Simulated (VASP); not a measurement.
# WSe2 (P1) in VASP: single point with PBE

Aim: the single point of WSe2 with PBE.

Program: VASP 6.6.1. These are calculated values, not measurements. Logs are shortened: lines on timing, memory, paths and dates and some standing lists are left out, and cuts for length are marked.

**1. The cell of the first run**

The typed cell holds 6 atoms: a = 3.290 Å, b = 3.290 Å, c = 12.970 Å, α = 90.00°, β = 90.00°, γ = 120.00°.

**2. Single point, PBE (atom 3 (Se) moved +0.450 Å along Cartesian [1 -1 0])**

Input file INCAR:

```
PREC     = Accurate       # precision mode
ENCUT    = 520            # plane-wave cutoff, eV
EDIFF    = 1E-6           # SCF threshold, eV
ISMEAR   = 0              # smearing method
SIGMA    = 0.05           # smearing width, eV
LREAL    = False          # projectors in reciprocal space
LASPH    = True           # aspherical terms in the spheres
NELM     = 60             # most SCF steps
ALGO     = Normal         # electronic algorithm
ISIF     = 2              # what is computed and relaxed
LWAVE    = False          # write WAVECAR
LCHARG   = True           # write CHGCAR
GGA      = PE             # functional
LELF     = True           # ELF
LVHAR    = True         
NBANDS   = 35             # bands
```

Input file KPOINTS:

```
regular mesh
0
Gamma
  12 12 2
```

Input file POSCAR:

```
WSe2
1.0
    3.2899984505      0.0000000000      0.0000000000
   -1.6449992252      2.8492222365      0.0000000000
    0.0000000000      0.0000000000     12.9700000000
W Se
2 4
Direct
    0.3333333333      0.6666666667      0.2500000000
    0.6666666667      0.3333333333      0.7500000000
    0.3742106537      0.5549877504      0.6210000000
    0.6666666667      0.3333333333      0.1210000000
    0.3333333333      0.6666666667      0.8790000000
    0.6666666667      0.3333333333      0.3790000000
```

Potentials or basis: VASP PAW PBE potentials, release 64 (W_sv, Se).

Command:

```console
cat potpaw_PBE.64/W_sv/POTCAR potpaw_PBE.64/Se/POTCAR > POTCAR
mpirun -np 1 vasp_std > vasp.out
```

OUTCAR:

```text
PREC = Accurate
   ENCUT = 520
   EDIFF = 1E-6
   ISMEAR = 0
   LREAL = False
   LASPH = True
   NELM = 60
   ISIF = 2
   GGA = PE

 ion  position               nearest neighbor table
   1  0.333  0.667  0.250-   4 2.53   6 2.53   4 2.53   6 2.53   4 2.53   6 2.53
   2  0.667  0.333  0.750-   3 2.23   5 2.53   5 2.53   5 2.53   3 2.66   3 2.80
   3  0.374  0.555  0.621-   2 2.23   2 2.66   2 2.80
   4  0.667  0.333  0.121-   1 2.53   1 2.53   1 2.53
   5  0.333  0.667  0.879-   2 2.53   2 2.53   2 2.53
   6  0.667  0.333  0.379-   1 2.53   1 2.53   1 2.53

  LATTYP: Found a hexagonal cell.
 ALAT       =     3.2899984505
 C/A-ratio  =     3.9422510968

  Lattice vectors:

 A1 = (   3.2899984505,   0.0000000000,   0.0000000000)
 A2 = (  -1.6449992252,   2.8492222365,   0.0000000000)
 A3 = (   0.0000000000,   0.0000000000,  12.9700000000)

Analysis of symmetry for initial positions (statically):
=====================================================================
 Subroutine PRICEL returns:
 Original cell was already a primitive cell.

 Routine SETGRP: Setting up the symmetry group for a
 hexagonal supercell.

 Subroutine GETGRP returns: Found  1 space group operations
 (whereof  1 operations were pure point group operations)
 out of a pool of 24 trial point group operations.

The static configuration has the point symmetry C_1 .

Analysis of symmetry for dynamics (positions and initial velocities):
=====================================================================
 Subroutine PRICEL returns:
 Original cell was already a primitive cell.

 Routine SETGRP: Setting up the symmetry group for a
 hexagonal supercell.

 Subroutine GETGRP returns: Found  1 space group operations
 (whereof  1 operations were pure point group operations)
 out of a pool of 24 trial point group operations.

The dynamic configuration has the point symmetry C_1 .

 Subroutine INISYM returns: Found  1 space group operations
 (whereof  1 operations are pure point group operations),
 and found     1 'primitive' translations

----------------------------------------------------------------------------------------

                                     Primitive cell

  volume of cell :     121.5800

  direct lattice vectors                    reciprocal lattice vectors
     3.289998451  0.000000000  0.000000000     0.303951511  0.175486487  0.000000000
    -1.644999225  2.849222237  0.000000000     0.000000000  0.350972973  0.000000000
     0.000000000  0.000000000 12.970000000     0.000000000  0.000000000  0.077101002

  length of vectors
     3.289998451  3.289998450 12.970000000     0.350972973  0.350972973  0.077101002

  position of ions in fractional coordinates (direct lattice)
     0.333333333  0.666666667  0.250000000
     0.666666667  0.333333333  0.750000000
     0.374210654  0.554987750  0.621000000
     0.666666667  0.333333333  0.121000000
     0.333333333  0.666666667  0.879000000
     0.666666667  0.333333333  0.379000000

  ion indices of the primitive-cell ions
   primitive index   ion index
                 1           1
                 2           2
                 3           3
                 4           4
                 5           5
                 6           6

----------------------------------------------------------------------------------------

 KPOINTS: regular mesh

Automatic generation of k-mesh.
 Grid dimensions read from file:
 generate k-points for:   12   12    2

 Generating k-lattice:

  Cartesian coordinates                     Fractional coordinates (reciprocal lattice)
     0.025329293  0.014623874  0.000000000     0.083333333 -0.000000000  0.000000000
     0.000000000  0.029247748  0.000000000     0.000000000  0.083333333  0.000000000
     0.000000000  0.000000000  0.038550501     0.000000000  0.000000000  0.500000000

  Length of vectors
     0.029247748  0.029247748  0.038550501

  Shift w.r.t. Gamma in fractional coordinates (k-lattice)
     0.000000000  0.000000000  0.000000000

 Subroutine IBZKPT returns following result:
 ===========================================

 Found    148 irreducible k-points:

 Following reciprocal coordinates:
            Coordinates               Weight
  0.000000  0.000000  0.000000      1.000000
  0.083333 -0.000000  0.000000      2.000000
  0.000000  0.083333  0.000000      2.000000
 -0.083333  0.083333  0.000000      2.000000
  0.166667 -0.000000  0.000000      2.000000
  0.000000  0.166667  0.000000      2.000000
[... 16 lines left out ...]
  0.166667  0.083333  0.000000      2.000000
 -0.083333  0.250000  0.000000      2.000000
 [... further k-points ...]
   k-points           NKPTS =    148   k-points in BZ     NKDIM =    148   number of bands    NBANDS=     35
   number of dos      NEDOS =    301   number of ions     NIONS =      6
   total plane-waves  NPLWV =  55296
   dimension x,y,z NGX =    24 NGY =   24 NGZ =   96
   dimension x,y,z NGXF=    48 NGYF=   48 NGZF=  192
   ions per type =               2   4
   NGX,Y,Z   is equivalent  to a cutoff of  12.13, 12.13, 12.31 a.u.
   NGXF,Y,Z  is equivalent  to a cutoff of  24.25, 24.25, 24.61 a.u.
 SYSTEM =  unknown system
   PREC   = accura    normal or accurate (medium, high low for compatibility)
   ISTART =      0    job   : 0-new  1-cont  2-samecut
   ICHARG =      2    charge: 1-file 2-atom 10-const
   ISPIN  =      1    spin polarized calculation?
   LNONCOLLINEAR =      F non collinear calculations
   LSORBIT =      F    spin-orbit coupling
   LASPH  =      T    aspherical Exc in radial PAW
   ENCUT  =  520.0 eV  38.22 Ry    6.18 a.u.   6.12  6.12 24.12*2*pi/ulx,y,z
   NELM   =     60;   NELMIN=  2; NELMDL= -5     # of ELM steps
   EDIFF  = 0.1E-05   stopping-criterion for ELM
   LREAL  =      F    real-space projection
   EDIFFG = 0.1E-04   stopping-criterion for IOM
   NSW    =      0    number of steps for IOM
   IBRION =     -1    ionic relax: 0-MD 1-quasi-New 2-CG
   NFREE  =      0    steps in history (QN), initial steepest desc. (CG)
   ISIF   =      2    stress and relaxation
   ISYM   =      2    0-nonsym 1-usesym 2-fastsym
   POTIM  = 0.5000    time-step for ionic-motion
   TEBEG  =    0.0;   TEEND  =   0.0 temperature during run
   PSTRESS=    0.0 pullay stress
   NELECT =      52.0000    total number of electrons
   NUPDOWN=      -1.0000    fix difference up-down
   EMIN   =  10.00;   EMAX   =-10.00  energy-range for DOS
   EFERMI =   0.00;   METHOD = LEGACY
   ISMEAR =     0;   SIGMA  =   0.05  broadening in eV -4-tet -1-fermi 0-gaus
   EFERMI_NEDOS =   21; number of points for ismear=-14 and -15
   IALGO  =     38    algorithm
   IMIX   =      4    mixing-type and parameters
     AMIX     =   0.40;   BMIX     =  1.00
     AMIX_MAG =   1.60;   BMIX_MAG =  1.00
  volume/ion in A,a.u.               =      20.26       136.74
  Fermi-wavevector in a.u.,A,eV,Ry     =   1.233451  2.330885 20.699927  1.521402
  Thomas-Fermi vector in A             =   2.368181
   LORBIT       =      0    0 simple, 1 ext, 2 COOP (PROOUT), +10 PAW based schemes
   GGA     = PE    functional components
   LHFCALC =     F    Hartree Fock is set to
   AEXX    =    0.0000 exact exchange contribution
   IVDW    =     0    specifies the selected vdW correction
   LEPSILON=     F    determine dielectric tensor
   LRPA    =     F    only Hartree local field effects (RPA)
 non-spin polarized calculation
 Gauss-broadening in eV      SIGMA  =   0.05
  energy-cutoff  :      520.00
  volume of cell :      121.58
 maximum number of plane-waves:      3324
   NGX = 13   NGY = 13   NGZ = 49

 number of electron      51.9999993 magnetization

 Free energy of the ion-electron system (eV)
  ---------------------------------------------------
  ext. energy  EPLUGINS =         0.00000000
  ---------------------------------------------------
  free energy    TOTEN  =       -42.10418119 eV

  energy without entropy =      -42.10418119  energy(sigma->0) =      -42.10418119

 E-fermi :   6.5893     XC(G=0): -10.7499

 val. band max:        6.2870698904   @ k =   0.0000   0.0000   0.0000
 cond. band min:       7.2009954541   @ k =   0.1667   0.1667   0.0000
 fundamental gap:      0.9139255637
 Fermi energy:         6.5892697883

 k-point     1 :       0.0000    0.0000    0.0000
  band No.  band energies     occupation
      1     -68.0668      2.00000
      2     -68.0015      2.00000
      3     -32.3459      2.00000
      4     -32.3133      2.00000
      5     -32.1881      2.00000
      6     -32.1872      2.00000
[... 27 lines left out ...]
     34       9.7568      0.00000
     35      10.9765      0.00000

 k-point     2 :       0.0833   -0.0000    0.0000
  band No.  band energies     occupation
      1     -68.0661      2.00000
      2     -68.0008      2.00000
      3     -32.3438      2.00000
      4     -32.3103      2.00000
      5     -32.2034      2.00000
      6     -32.1915      2.00000
[... 27 lines left out ...]
     34       9.6924      0.00000
     35      11.5592      0.00000

 k-point     3 :       0.0000    0.0833    0.0000
  band No.  band energies     occupation
      1     -68.0661      2.00000
      2     -68.0008      2.00000
      3     -32.3435      2.00000
      4     -32.3103      2.00000
      5     -32.2032      2.00000
      6     -32.1917      2.00000
[... 27 lines left out ...]
     34       9.7229      0.00000
     35      11.5527      0.00000
[... 723 lines left out ...]
 k-point    23 :       0.1667    0.0833    0.0000
  band No.  band energies     occupation
      1     -68.0626      2.00000
      2     -67.9973      2.00000
      3     -32.3339      2.00000
      4     -32.2949      2.00000
      5     -32.2802      2.00000
      6     -32.2134      2.00000
[... 27 lines left out ...]
     34      10.1402      0.00000
     35      12.9931      0.00000

 k-point    24 :      -0.0833    0.2500    0.0000
  band No.  band energies     occupation
      1     -68.0626      2.00000
      2     -67.9973      2.00000
      3     -32.3337      2.00000
      4     -32.2949      2.00000
      5     -32.2805      2.00000
      6     -32.2341      2.00000
[... 27 lines left out ...]
     34      10.2325      0.00000
     35      12.9313      0.00000

 [... further k-points ...]

------------------------ aborting loop because EDIFF is reached ----------------------------------------

  FORCE on cell =-STRESS in cart. coord.  units (eV):
  Direction    XX          YY          ZZ          XY          YZ          ZX
  --------------------------------------------------------------------------------------
  -------------------------------------------------------------------------------------
  Total        5.3721850      2.6788977      8.2754735     -1.1757230     -4.2345504      6.5578235
  in kB       70.7945049     35.3024394    109.0539596    -15.4936449    -55.8027874     86.4188156
  external PRESSURE =      71.7169680 kB  Pullay stress =       0.0000000 kB

 VOLUME and BASIS-vectors are now :
 -----------------------------------------------------------------------------
  energy-cutoff  :      520.00
  volume of cell :      121.58
      direct lattice vectors                 reciprocal lattice vectors
     3.289998451  0.000000000  0.000000000     0.303951511  0.175486487  0.000000000
    -1.644999225  2.849222237  0.000000000     0.000000000  0.350972973  0.000000000
     0.000000000  0.000000000 12.970000000     0.000000000  0.000000000  0.077101002

 POSITION                                       TOTAL-FORCE (eV/Angst)
 -----------------------------------------------------------------------------------
     -0.00000      1.89948      3.24250         0.018786     -0.014270      0.006978
      1.64500      0.94974      9.72750         3.758421     -2.766892      2.614763
      0.31820      1.58128      8.05437        -3.932395      2.723581     -2.898856
      1.64500      0.94974      1.56937        -0.005893      0.004006     -0.219814
     -0.00000      1.89948     11.40063         0.134250      0.074472      0.293406
      1.64500      0.94974      4.91563         0.026830     -0.020897      0.203523
 -----------------------------------------------------------------------------------
    total drift:                                0.000028     -0.000015     -0.000026

  FREE ENERGIE OF THE ION-ELECTRON SYSTEM (eV)
  ---------------------------------------------------
  free  energy   TOTEN  =       -42.1041811925 eV

  energy  without entropy=      -42.1041811925  energy(sigma->0) =      -42.10418119
```

Wall time 6.9 min (1 thread of Intel Xeon Platinum 8259CL at 2.50GHz (Skylake/Cascade Lake), shared host); peak memory 0.59 GiB.

Results:

| Item | Value |
| --- | --- |
| Free energy | -42.1042 eV |
| Pressure | 7.2 GPa |
| Largest force | 5.593 eV/Å |
| Band gap on the k mesh | 0.91 eV (least direct gap 1.38 eV) |

Forces on the atoms (eV/Å):
```
W    0.019 -0.014  0.007
W    3.758 -2.767  2.615
Se  -3.932  2.724 -2.899
Se  -0.006  0.004 -0.220
Se   0.134  0.074  0.293
Se   0.027 -0.021  0.204
```

Levels at points of the mesh, in eV from the valence-band top:
```
           k point  band 23  band 24  band 25  band 26  band 27  band 28  band 29  band 30
(0.00, 0.00, 0.00)    -1.15    -0.94    -0.60     0.00     1.38     2.15     2.63     2.64
(0.50, 0.00, 0.00)    -1.92    -1.38    -1.27    -0.24     1.83     2.12     2.28     2.43
(0.00, 0.50, 0.00)    -1.66    -1.36    -1.27    -0.40     2.01     2.12     2.22     2.45
(0.50, 0.50, 0.00)    -1.64    -1.36    -1.30    -0.97     1.98     2.12     2.33     2.61
(0.00, 0.00, 0.50)    -1.55    -0.67    -0.30    -0.10     1.38     2.16     2.64     2.65
(0.50, 0.00, 0.50)    -1.92    -1.38    -1.26    -0.24     1.86     2.12     2.36     2.49
(0.00, 0.50, 0.50)    -1.65    -1.38    -1.26    -0.41     2.04     2.12     2.38     2.47
(0.50, 0.50, 0.50)    -1.59    -1.35    -1.26    -1.02     1.98     2.12     2.48     2.50
```

Caveat: the cell differs from its parent crystal (atom 3 (Se) moved +0.450 Å along Cartesian [1 -1 0]); the stress differs along the axes, from 4 to 11 GPa; spin-orbit coupling is left out, which moves the levels of the heavy elements; forces of over 1 eV/Å act on the atoms, so gaps and moduli don't describe the material at rest. A k mesh can miss the band edges.
